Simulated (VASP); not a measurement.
# In in VASP: single point with PBE

Aim: the single point of In with PBE.

All numbers are computed with VASP 6.6.1; they aren't measurements. Logs are shortened: lines on timing, memory, paths and dates and some standing lists are left out, and cuts for length are marked.

## 1. The cell of the first run

The cell holds a sublattice, 1 atom: a = 4.891 Å, b = 4.891 Å, c = 4.891 Å, α = 60.00°, β = 60.00°, γ = 60.00°.

## 2. Single point, PBE

Contents of INCAR:

```
PREC = Accurate
ENCUT = 400
EDIFF = 1E-6
ISMEAR = 0
SIGMA = 0.1
LREAL = False
LASPH = True
NELM = 120
ALGO = Normal
ISIF = 2
LWAVE = False
LCHARG = False
GGA = PE
NBANDS = 12
GGA_COMPAT = False
```

Contents of KPOINTS:

```
Automatic mesh
0
Gamma
  8 8 8
```

Contents of POSCAR:

```
In
1.0
    0.0000000000      3.4585063407      3.4585063407
    3.4585063407      0.0000000000      3.4585063407
    3.4585063407      3.4585063407      0.0000000000
In
1
Direct
    0.7500000000      0.7500000000      0.7500000000
```

Potentials or basis: VASP PAW PBE potentials, release 64 (In_d).

Command:

```
> cat potpaw_PBE.64/In_d/POTCAR > POTCAR
> mpirun -np 1 vasp_std > vasp.out
```

OUTCAR:

```text
PREC = Accurate
   ENCUT = 400
   EDIFF = 1E-6
   ISMEAR = 0
   LREAL = False
   LASPH = True
   NELM = 120
   ISIF = 2
   GGA = PE

 ion  position               nearest neighbor table
   1  0.750  0.750  0.750-

  LATTYP: Found a face centered cubic cell.
 ALAT       =     6.9170126814

  Lattice vectors:

 A1 = (   0.0000000000,   3.4585063407,   3.4585063407)
 A2 = (   3.4585063407,   0.0000000000,   3.4585063407)
 A3 = (   3.4585063407,   3.4585063407,   0.0000000000)

Analysis of symmetry for initial positions (statically):
=====================================================================
 Subroutine PRICEL returns:
 Original cell was already a primitive cell.

 Routine SETGRP: Setting up the symmetry group for a
 face centered cubic supercell.

 Subroutine GETGRP returns: Found 48 space group operations
 (whereof 24 operations were pure point group operations)
 out of a pool of 48 trial point group operations.

The static configuration has the point symmetry T_d .
 The point group associated with its full space group is O_h .

Analysis of symmetry for dynamics (positions and initial velocities):
=====================================================================
 Subroutine PRICEL returns:
 Original cell was already a primitive cell.

 Routine SETGRP: Setting up the symmetry group for a
 face centered cubic supercell.

 Subroutine GETGRP returns: Found 48 space group operations
 (whereof 24 operations were pure point group operations)
 out of a pool of 48 trial point group operations.

The dynamic configuration has the point symmetry T_d .
 The point group associated with its full space group is O_h .

 Subroutine INISYM returns: Found 48 space group operations
 (whereof 24 operations are pure point group operations),
 and found     1 'primitive' translations

----------------------------------------------------------------------------------------

                                     Primitive cell

  volume of cell :      82.7362

  direct lattice vectors                    reciprocal lattice vectors
     0.000000000  3.458506341  3.458506341    -0.144571081  0.144571081  0.144571081
     3.458506341  0.000000000  3.458506341     0.144571081 -0.144571081  0.144571081
     3.458506341  3.458506341  0.000000000     0.144571081  0.144571081 -0.144571081

  length of vectors
     4.891066573  4.891066573  4.891066573     0.250404457  0.250404457  0.250404457

  position of ions in fractional coordinates (direct lattice)
     0.750000000  0.750000000  0.750000000

  ion indices of the primitive-cell ions
   primitive index   ion index
                 1           1

----------------------------------------------------------------------------------------

 KPOINTS: Automatic mesh

Automatic generation of k-mesh.
 Grid dimensions read from file:
 generate k-points for:    8    8    8

 Generating k-lattice:

  Cartesian coordinates                     Fractional coordinates (reciprocal lattice)
    -0.018071385  0.018071385  0.018071385     0.125000000  0.000000000  0.000000000
     0.018071385 -0.018071385  0.018071385     0.000000000  0.125000000  0.000000000
     0.018071385  0.018071385 -0.018071385     0.000000000  0.000000000  0.125000000

  Length of vectors
     0.031300557  0.031300557  0.031300557

  Shift w.r.t. Gamma in fractional coordinates (k-lattice)
     0.000000000  0.000000000  0.000000000

 Subroutine IBZKPT returns following result:
 ===========================================

 Found     29 irreducible k-points:

 Following reciprocal coordinates:
            Coordinates               Weight
  0.000000  0.000000  0.000000      1.000000
  0.125000  0.000000  0.000000      8.000000
  0.250000  0.000000  0.000000      8.000000
  0.375000  0.000000  0.000000      8.000000
  0.500000  0.000000  0.000000      4.000000
  0.125000  0.125000  0.000000      6.000000
[... 16 lines left out ...]
  0.500000  0.250000  0.125000     48.000000
 -0.375000  0.250000  0.125000     24.000000
 [... further k-points ...]
   k-points           NKPTS =     29   k-points in BZ     NKDIM =     29   number of bands    NBANDS=     12
   number of dos      NEDOS =    301   number of ions     NIONS =      1
   total plane-waves  NPLWV =  32768
   dimension x,y,z NGX =    32 NGY =   32 NGZ =   32
   dimension x,y,z NGXF=    64 NGYF=   64 NGZF=   64
   ions per type =               1
   NGX,Y,Z   is equivalent  to a cutoff of  10.88, 10.88, 10.88 a.u.
   NGXF,Y,Z  is equivalent  to a cutoff of  21.75, 21.75, 21.75 a.u.
 SYSTEM =  unknown system
   PREC   = accura    normal or accurate (medium, high low for compatibility)
   ISTART =      0    job   : 0-new  1-cont  2-samecut
   ICHARG =      2    charge: 1-file 2-atom 10-const
   ISPIN  =      1    spin polarized calculation?
   LNONCOLLINEAR =      F non collinear calculations
   LSORBIT =      F    spin-orbit coupling
   LASPH  =      T    aspherical Exc in radial PAW
   ENCUT  =  400.0 eV  29.40 Ry    5.42 a.u.   7.98  7.98  7.98*2*pi/ulx,y,z
   NELM   =    120;   NELMIN=  2; NELMDL= -5     # of ELM steps
   EDIFF  = 0.1E-05   stopping-criterion for ELM
   LREAL  =      F    real-space projection
   EDIFFG = 0.1E-04   stopping-criterion for IOM
   NSW    =      0    number of steps for IOM
   IBRION =     -1    ionic relax: 0-MD 1-quasi-New 2-CG
   NFREE  =      0    steps in history (QN), initial steepest desc. (CG)
   ISIF   =      2    stress and relaxation
   ISYM   =      2    0-nonsym 1-usesym 2-fastsym
   POTIM  = 0.5000    time-step for ionic-motion
   TEBEG  =    0.0;   TEEND  =   0.0 temperature during run
   PSTRESS=    0.0 pullay stress
   NELECT =      13.0000    total number of electrons
   NUPDOWN=      -1.0000    fix difference up-down
   EMIN   =  10.00;   EMAX   =-10.00  energy-range for DOS
   EFERMI =   0.00;   METHOD = LEGACY
   ISMEAR =     0;   SIGMA  =   0.10  broadening in eV -4-tet -1-fermi 0-gaus
   EFERMI_NEDOS =   21; number of points for ismear=-14 and -15
   IALGO  =     38    algorithm
   IMIX   =      4    mixing-type and parameters
     AMIX     =   0.40;   BMIX     =  1.00
     AMIX_MAG =   1.60;   BMIX_MAG =  1.00
  volume/ion in A,a.u.               =      82.74       558.33
  Fermi-wavevector in a.u.,A,eV,Ry     =   0.883400  1.669384 10.617925  0.780395
  Thomas-Fermi vector in A             =   2.004161
   LORBIT       =      0    0 simple, 1 ext, 2 COOP (PROOUT), +10 PAW based schemes
   GGA     = PE    functional components
   LHFCALC =     F    Hartree Fock is set to
   AEXX    =    0.0000 exact exchange contribution
   IVDW    =     0    specifies the selected vdW correction
   LEPSILON=     F    determine dielectric tensor
   LRPA    =     F    only Hartree local field effects (RPA)
 non-spin polarized calculation
 Gauss-broadening in eV      SIGMA  =   0.10
  energy-cutoff  :      400.00
  volume of cell :       82.74
 maximum number of plane-waves:      1524
   NGX = 15   NGY = 15   NGZ = 15

 number of electron      13.0000014 magnetization

 Free energy of the ion-electron system (eV)
  ---------------------------------------------------
  ext. energy  EPLUGINS =         0.00000000
  ---------------------------------------------------
  free energy    TOTEN  =        -1.28352223 eV

  energy without entropy =       -1.26643744  energy(sigma->0) =       -1.27497984

 E-fermi :   0.2757     XC(G=0):  -5.8361

 val. band max:        0.2643083761   @ k =  -0.3750   0.3750   0.1250
 cond. band min:       0.2856476646   @ k =  -0.3750   0.3750   0.0000
 fundamental gap:      0.0213392885
 Fermi energy:         0.2757222259

 k-point     1 :       0.0000    0.0000    0.0000
  band No.  band energies     occupation
      1     -14.8668      2.00000
      2     -14.8668      2.00000
      3     -14.8668      2.00000
      4     -14.8632      2.00000
      5     -14.8632      2.00000
      6      -5.2506      2.00000
      7       3.3423      0.00000
      8       3.3423      0.00000
      9       3.3423      0.00000
     10       4.9103      0.00000
     11       7.6110      0.00000
     12       7.6110      0.00000

 k-point     2 :       0.1250    0.0000    0.0000
  band No.  band energies     occupation
      1     -14.8666      2.00000
      2     -14.8662      2.00000
      3     -14.8662      2.00000
      4     -14.8631      2.00000
      5     -14.8631      2.00000
      6      -5.1516      2.00000
      7       2.3950      0.00000
      8       3.2576      0.00000
      9       3.2576      0.00000
     10       5.5469      0.00000
     11       7.1105      0.00000
     12       7.7982      0.00000

 k-point     3 :       0.2500    0.0000    0.0000
  band No.  band energies     occupation
      1     -14.8660      2.00000
      2     -14.8658      2.00000
      3     -14.8658      2.00000
      4     -14.8619      2.00000
      5     -14.8619      2.00000
      6      -4.8800      2.00000
      7       1.0489      0.00000
      8       3.0791      0.00000
      9       3.0791      0.00000
     10       5.5413      0.00000
     11       7.7164      0.00000
     12       7.7164      0.00000
[... 286 lines left out ...]
 k-point    23 :       0.5000    0.2500    0.1250
  band No.  band energies     occupation
      1     -14.8663      2.00000
      2     -14.8653      2.00000
      3     -14.8634      2.00000
      4     -14.8610      2.00000
      5     -14.8594      2.00000
      6      -4.3599      2.00000
      7       0.2250      1.52661
      8       1.5962      0.00000
      9       2.4716      0.00000
     10       5.9827      0.00000
     11       6.5850      0.00000
     12       7.5756      0.00000

 k-point    24 :      -0.3750    0.2500    0.1250
  band No.  band energies     occupation
      1     -14.8662      2.00000
      2     -14.8650      2.00000
      3     -14.8628      2.00000
      4     -14.8610      2.00000
      5     -14.8590      2.00000
      6      -4.2127      2.00000
      7      -0.0811      2.00000
      8       1.4916      0.00000
      9       2.3316      0.00000
     10       5.9391      0.00000
     11       6.4184      0.00000
     12       8.4434      0.00000

 [... further k-points ...]
[... 5 lines left out ...]
  --------------------------------------------------------------------------------------
  -------------------------------------------------------------------------------------
  Total       -1.2427897     -1.2427897     -1.2427897     -0.0000000     -0.0000000     -0.0000000
  in kB      -24.0664752    -24.0664752    -24.0664752     -0.0000000     -0.0000000     -0.0000000
  external PRESSURE =     -24.0664752 kB  Pullay stress =       0.0000000 kB

 VOLUME and BASIS-vectors are now :
 -----------------------------------------------------------------------------
  energy-cutoff  :      400.00
  volume of cell :       82.74
      direct lattice vectors                 reciprocal lattice vectors
     0.000000000  3.458506341  3.458506341    -0.144571081  0.144571081  0.144571081
     3.458506341  0.000000000  3.458506341     0.144571081 -0.144571081  0.144571081
     3.458506341  3.458506341  0.000000000     0.144571081  0.144571081 -0.144571081

 POSITION                                       TOTAL-FORCE (eV/Angst)
 -----------------------------------------------------------------------------------
      5.18776      5.18776      5.18776         0.000000     -0.000000     -0.000000
 -----------------------------------------------------------------------------------
    total drift:                               -0.000000     -0.000000      0.000000

  FREE ENERGIE OF THE ION-ELECTRON SYSTEM (eV)
  ---------------------------------------------------
  free  energy   TOTEN  =        -1.2835222327 eV

  energy  without entropy=       -1.2664374380  energy(sigma->0) =       -1.27497984
```

Wall time 11 s (1 thread of Intel Xeon 6975P-C, shared host); peak memory 0.17 GiB.

Results:

```
Free energy : -1.2835 eV
Pressure    : -2.4 GPa
```

Caveat: spin-orbit coupling is left out, which moves the levels of the heavy elements.
